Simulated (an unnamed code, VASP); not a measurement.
## One calculation of Mg, two programs

```
Mg
1.0
    -2.18895    2.18895    4.37766
     2.18895   -2.18895    4.37766
     2.18895    2.18895   -4.37766
Mg
3
Direct
  0.50000 0.50000 0.00000
  0.25000 0.75000 0.50000
  0.75000 0.25000 0.50000
```

Alike in both runs: functional PBE; k mesh 12 × 12 × 12; occupations gaussian, width 0.1 eV; no spin polarisation.

The unnamed code relaxed the structure, and its values are those at the end. VASP's run is a single point on that final structure, the one shown.

```csv
,VASP,unnamed code
version,VASP 6.6.1,unnamed code
potentials or method,"VASP PAW PBE potentials, release 64 (Mg), cutoff 520 eV","scalar-relativistic, plane waves, PAW"
valence electrons in the cell,6,30
```

VASP gave:

- gap on the k mesh at the Fermi level (eV): none
- pressure (GPa): -0.1

Task: Which values does the unnamed code return?

Result: gap on the k mesh at the Fermi level (eV): none; pressure (GPa): 0.0.

A gap of «none» marks a metal or a gap that the smearing closes. VASP's potentials hold 6 valence electrons a cell and the unnamed code's 30, so a difference there can come from the potentials and not from the codes.

Cost of the runs:

|  | unnamed code | VASP |
| --- | --- | --- |
| wall time | 49 s | not given |
| run on | 2 threads | 1 core |
| processor | Arm Neoverse V1 | Intel Xeon Platinum 8559C (Emerald Rapids) |
| launch command | `dft run input.yaml --threads 2 --pin off --max-ram 5120MiB --backend cpu --events-out ev --progress --plain --runs-dir out` | `mpirun -np 1 vasp_std > vasp.out` |

Each time is that of a single run on a shared host, so it is rough. The unnamed code's time covers its whole relaxation, of 7 steps. The unnamed code was a development build. These times show the scale of the cost.
